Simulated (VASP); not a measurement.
Write the native input for VASP 6.6.1 that does the following.

```
Task                   : single point
Functional             : PBE
Potentials or basis    : VASP PAW PBE potentials, release 64 (Rh_pv)
Cutoff                 : 520 eV
k mesh                 : 20 × 20 × 14
Occupations            : gaussian, width 0.1 eV
Spin                   : no spin polarisation
Dipole correction      : no
Further INCAR settings : ALGO = Fast; EDIFF = 1e-06; NBANDS = 22
```

The structure of Rh lies in POSCAR:

```
Rh
1.0
    1.8766695693      1.8766695693      0.0000000000
   -1.8766695693      1.8766695693      0.0000000000
    0.0000000000      0.0000000000      3.8758971514
Rh
2
Direct
    0.0000000000      0.0000000000      0.0000000000
    0.5000000000      0.5000000000      0.5000000000
```

This cell differs from its parent crystal: biaxial strain in the a-b plane: -2.0 %.

The input as run:

INCAR

```
  PREC = Accurate
  ENCUT = 520
  EDIFF = 1E-6
  ISMEAR = 0
  SIGMA = 0.1
  LREAL = False
  LASPH = True
  NELM = 80
  ALGO = Fast
  ISIF = 2
  LWAVE = False
  LCHARG = True
  GGA = PE
  LELF = True
  LVHAR = True
  NBANDS = 22
```

KPOINTS

```
regular mesh
0
Gamma
  20 20 14
```

Potentials or basis: VASP PAW PBE potentials, release 64 (Rh_pv).

Run with:

```console
$ cat potpaw_PBE.64/Rh_pv/POTCAR > POTCAR
$ mpirun -np 1 vasp_std > vasp.out
```

Results of the run:

```json
{
 "Pressure": "8.1 GPa",
 "Band gap on the k mesh": "zero (bands 15 and 16 overlap by 2.57 eV)"
}
```

Caveat: the cell differs from its parent crystal (biaxial strain in the a-b plane: -2.0 %); the stress differs along the axes, from 3 to 11 GPa.

Wall time 4.1 min on 1 thread of Oxide Virtual Turin-like Processor, with other jobs on the host, peak memory 0.3 GiB.
